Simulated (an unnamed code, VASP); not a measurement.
**MgSe: VASP beside the unnamed code**

File POSCAR:

```
MgSe
1.0
    0.0000000000      3.0318601759      3.0318601759
    3.0318601759      0.0000000000      3.0318601759
    3.0318601759      3.0318601759      0.0000000000
Mg Se
1 1
Direct
    0.0000000000      0.0000000000      0.0000000000
    0.2500000000      0.2500000000      0.2500000000
```

Contents of INCAR.step1:

```
PREC = Accurate ; ENCUT = 660
ISMEAR = 0 ; SIGMA = 0.01
LREAL = False ; LASPH = True
NELM = 120 ; NBANDS = 11
GGA = PE ; ALGO = Normal
EDIFF = 1E-5 ; LWAVE = True
LCHARG = False ; GGA_COMPAT = False
```

INCAR.step2

```
PREC = Accurate ; ENCUT = 660
EDIFF = 1E-6 ; ISMEAR = 0
SIGMA = 0.01 ; LREAL = False
LASPH = True ; NELM = 120
ALGO = Normal ; ISIF = 2
LWAVE = False ; LCHARG = True
METAGGA = R2SCAN ; LMIXTAU = True
LELF = True ; LVHAR = True
NBANDS = 11 ; ISTART = 1
GGA_COMPAT = False
```

File KPOINTS:

```
regular mesh
0
Gamma
  6 6 6
```

Input for the unnamed code:

```yaml
crystal:
  lattice:
    - [0.0, 3.0318601759, 3.0318601759]
    - [3.0318601759, 0.0, 3.0318601759]
    - [3.0318601759, 3.0318601759, 0.0]
  atoms:
    - { symbol: Mg, position: [0.0, 0.0, 0.0] }
    - { symbol: Se, position: [0.25, 0.25, 0.25] }
kpoints:
  mp_grid: { grid: [6, 6, 6] }
hamiltonian:
  xc: r2scan
scf:
  occupations: { method: fixed }
  n_extra_bands: 4
output:
  forces: true
  stress: true
  eigenvalues: true
```

Alike in both runs: task single point; functional r2SCAN; k mesh 6 × 6 × 6; no spin polarisation.

|  | VASP | unnamed code |
| --- | --- | --- |
| version | VASP 6.6.1 | unnamed code |
| potentials or method | VASP PAW PBE potentials, release 64 (Mg, Se) | plane waves, PAW |
| plane-wave cutoff (eV) | 660 | 500 |
| occupations | gaussian, width 0.01 eV | fixed |
| valence electrons in the cell | 8 | 26 |

The unnamed code gave:

| Quantity | Value |
| --- | --- |
| gap on the k mesh at the Fermi level (eV) | 3.07 |
| pressure (GPa) | -2.6 |

**Question.** Estimate VASP's values.

**Answer.** gap on the k mesh at the Fermi level (eV): 3.05; pressure (GPa): -2.8.

VASP's potentials were made for PBE, not for r2SCAN. VASP's potentials hold 8 valence electrons a cell and the unnamed code's 26, so a difference there can come from the potentials and not from the codes.

Cost of the runs:

- unnamed code: 2.3 s of wall time on 2 threads of an Arm Neoverse V1, started by `dft run input.yaml --threads 2 --pin off --max-ram 2764MiB --backend cpu --events-out ev --progress --plain --runs-dir out`.

Each run was timed once on a host shared with other jobs, which can slow it. A time includes anything else that the run computed. The unnamed code was a development build. These times show the scale of the cost.
